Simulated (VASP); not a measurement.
A run of VASP 6.6.1:

The input INCAR:

```
SYSTEM = WSe2
PREC     = Accurate       ! precision mode
ENCUT    = 400            ! plane-wave cutoff, eV
EDIFF    = 1E-6           ! SCF threshold, eV
ISMEAR   = 0              ! smearing method
SIGMA    = 0.02           ! smearing width, eV
LREAL    = .False.        ! projectors in reciprocal space
LASPH    = .True.         ! aspherical terms in the spheres
NELM     = 120            ! most SCF steps
ALGO     = Normal         ! electronic algorithm
ISIF     = 2              ! what is computed and relaxed
LWAVE    = .False.        ! write WAVECAR
LCHARG   = .False.        ! write CHGCAR
LDIPOL   = .True.       
IDIPOL   = 3            
DIPOL    = 0.5 0.5 0.500
GGA      = PE             ! functional
IVDW     = 12             ! dispersion correction
NBANDS   = 20             ! bands
GGA_COMPAT= .False.      
NELMDL   = -8
```

The input KPOINTS:

```
Automatic mesh
0
Gamma
  9 9 1
  0 0 0
```

POSCAR

```
WSe2
1.0
    3.3730000000      0.0000000000      0.0000000000
   -1.6865000000      2.9211036870      0.0000000000
    0.0000000000      0.0000000000     32.0000000000
W Se
1 2
Direct
    0.0000000000      0.0000000000      0.5000000000
    0.3333333333      0.6666666667      0.5544531250
    0.3333333333      0.6666666667      0.4455468750
```

Potentials or basis: VASP PAW PBE potentials, release 64 (W_sv, Se).

Command:

```sh
$ cat potpaw_PBE.64/W_sv/POTCAR potpaw_PBE.64/Se/POTCAR > POTCAR
$ mpirun -np 1 vasp_std > vasp.out
```

Hardware: 1 thread of Intel Xeon 8481C, on a shared host.

Question: How long does it take, and how much memory?

Answer: Wall time 74 s on 1 thread of Intel Xeon 8481C, with other jobs on the host, peak memory 0.36 GiB. Counts: scf iterations 25, k points 12.
